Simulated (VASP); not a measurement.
Set up this calculation in VASP 6.6.1, as the native input.

| Item | Value |
| --- | --- |
| Task | single point |
| Functional | PBE |
| Potentials or basis | VASP PAW PBE potentials, release 64 (Sm_3, Nb_sv, S), 4f in core |
| Cutoff | 500 eV |
| k mesh | 4 × 4 × 4 |
| Occupations | gaussian, width 0.1 eV |
| Spin | collinear spin |
| Starting moments | [0.07, 0.51, 0.03, 0.03, 0.03] μB |
| Dipole correction | no |
| Further INCAR settings | ALGO = Normal; EDIFF = 1e-06; NBANDS = 33 |

The structure of SmNbS3 lies in POSCAR:

```
SmNbS3
1.0
    4.8900515800      0.0000000000      0.0000000000
    0.0000000000      4.8900515800      0.0000000000
    0.0000000000      0.0000000000      4.8884751600
Sm Nb S
1 1 3
Direct
    0.5000000000      0.5000000000      0.0063817900
    0.0000000000      0.0000000000      0.5142551100
    0.0000000000      0.5000000000      0.5135070100
    0.0000000000      0.0000000000      0.0140400500
    0.5000000000      0.0000000000      0.5135070100
```

The cell was generated, and may not be a known phase.

These files were run (other wordings do the same):

INCAR

```
ALGO = Normal
EDIFF = 1E-6
ENCUT = 500
GGA = PE
GGA_COMPAT = False
ISIF = 2
ISMEAR = 0
ISPIN = 2
LASPH = True
LCHARG = True
LELF = True
LMAXMIX = 6
LORBIT = 11
LREAL = False
LVHAR = True
LWAVE = False
MAGMOM = 0.07 0.51 0.03 0.03 0.03
NBANDS = 33
NELM = 200
PREC = Accurate
SIGMA = 0.1
```

KPOINTS

```
k-points
0
Gamma
  4 4 4
```

Potentials or basis: VASP PAW PBE potentials, release 64 (Sm_3, Nb_sv, S), 4f in core.

Launch:

```bash
$ cat potpaw_PBE.64/Sm_3/POTCAR potpaw_PBE.64/Nb_sv/POTCAR potpaw_PBE.64/S/POTCAR > POTCAR
$ mpirun -np 1 vasp_std > vasp.out
```

Results of the run:

| Quantity | Value |
| --- | --- |
| Pressure | -5.7 GPa |
| Largest force | 0.119 eV/Å |
| Net moment | 0.99 μB per cell |
| Site moments | Sm +0.06; Nb +0.57; S +0.01 μB |
| Valence electrons inside the program's atomic spheres | Sm 8.57; Nb 10.56; S 3.74 |

Caveat: the magnetic or orbital state may not be the lowest; the cell stands under tension.

Wall time 110 s on 1 thread of Intel(R) Xeon(R) Platinum 8375C CPU @ 2.90GHz (Ice Lake), with other jobs on the host, peak memory 0.3 GiB.
